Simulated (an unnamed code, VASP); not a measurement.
## Two plane-wave programs on GaP

The input POSCAR:

```
GaP
1.0
    0.0000000000      2.6981452945      2.6981452945
    2.6981452945      0.0000000000      2.6981452945
    2.6981452945      2.6981452945      0.0000000000
Ga P
1 1
Direct
    0.0000000000      0.0000000000      0.0000000000
    0.2500000000      0.2500000000      0.2500000000
```

Contents of INCAR.step1:

```
SYSTEM = GaP
PREC     = Accurate       ! precision mode
ENCUT    = 520            ! plane-wave cutoff, eV
ISMEAR   = 0              ! smearing method
SIGMA    = 0.01           ! smearing width, eV
LREAL    = .FALSE.        ! projectors in reciprocal space
LASPH    = .TRUE.         ! aspherical terms in the spheres
NELM     = 150            ! most SCF steps
MAGMOM   = 0 0 0 0 0 0    ! initial moments
LSORBIT  = .TRUE.         ! spin-orbit coupling
GGA_COMPAT= .FALSE.      
NBANDS   = 30             ! bands
GGA      = PE             ! functional
ALGO     = Normal         ! electronic algorithm
EDIFF    = 1E-4           ! SCF threshold, eV
LWAVE    = .TRUE.         ! write WAVECAR
LCHARG   = .FALSE.        ! write CHGCAR
```

File INCAR.step2:

```
SYSTEM = GaP
PREC     = Accurate       ! precision mode
ENCUT    = 520            ! plane-wave cutoff, eV
EDIFF    = 1E-6           ! SCF threshold, eV
ISMEAR   = 0              ! smearing method
SIGMA    = 0.01           ! smearing width, eV
LREAL    = .FALSE.        ! projectors in reciprocal space
LASPH    = .TRUE.         ! aspherical terms in the spheres
NELM     = 150            ! most SCF steps
ALGO     = Normal         ! electronic algorithm
ISIF     = 2              ! what is computed and relaxed
LWAVE    = .FALSE.        ! write WAVECAR
LCHARG   = .FALSE.        ! write CHGCAR
MAGMOM   = 0 0 0 0 0 0    ! initial moments
LORBIT   = 11             ! projections on sites
LSORBIT  = .TRUE.         ! spin-orbit coupling
GGA_COMPAT= .FALSE.      
LORBMOM  = .TRUE.       
METAGGA  = R2SCAN         ! meta-GGA
LMIXTAU  = .TRUE.       
NBANDS   = 30             ! bands
ISTART   = 1
```

KPOINTS

```
Automatic mesh
0
G
  8 8 8
  0 0 0
```

Input for the unnamed code:

```yaml
crystal:
  lattice:
    - [0.0, 2.6981452945, 2.6981452945]
    - [2.6981452945, 0.0, 2.6981452945]
    - [2.6981452945, 2.6981452945, 0.0]
  atoms:
    - { symbol: Ga, position: [0.0, 0.0, 0.0] }
    - { symbol: P, position: [0.25, 0.25, 0.25] }
kpoints:
  mp_grid: { grid: [8, 8, 8] }
  band_path:
    path:
      - [0.0, 0.0, 0.0]
      - [-0.5, -0.5, 0.0]
      - [-0.375, -0.375, 0.25]
      - [-0.375, 0.0, 0.375]
      - [0.0, 0.0, 0.5]
      - [-0.5, -0.25, 0.25]
      - [0.0, 0.427083, 0.427083]
    npoints: 1
hamiltonian:
  xc: r2scan
scf:
  occupations: { method: fixed }
  n_extra_bands: 8
magnetization:
  noncollinear: true
  spin_orbit: true
output:
  forces: true
  stress: true
  eigenvalues: true
```

Change from the starting cell: hydrostatic strain -1.0%.

Alike in both runs: task single point; functional r2SCAN; k mesh 8 × 8 × 8; non-collinear spin, spin-orbit coupling.

```csv
,VASP,unnamed code
version,VASP 6.6.1,unnamed code
potentials or method,"VASP PAW PBE potentials, release 64 (Ga_d, P)","plane waves, PAW"
plane-wave cutoff (eV),520,500
occupations,"gaussian, width 0.01 eV",fixed
valence electrons in the cell,18,18
```

VASP gave:

| Quantity | Value |
| --- | --- |
| pressure (GPa) | 2.7 |

Question: What did the unnamed code give for the same quantities?

Answer: Pressure (GPa): 2.8.

VASP's potentials were made for PBE, not for r2SCAN.

Time and hardware:

|  | unnamed code | VASP |
| --- | --- | --- |
| wall time | 6 s | not given |
| run on | 2 threads | 1 core |
| processor | AMD EPYC 7R13 (Zen 3) | Intel Xeon Platinum 8259CL (Skylake/Cascade Lake) |
| GPUs | 1 NVIDIA H100 GPU | none |
| launch command | not recorded | `mpirun -np 1 vasp_ncl > vasp.out` |

Each run was timed once on a shared host, so it is rough. A run may also have computed things that aren't shown. The unnamed code was a development build.
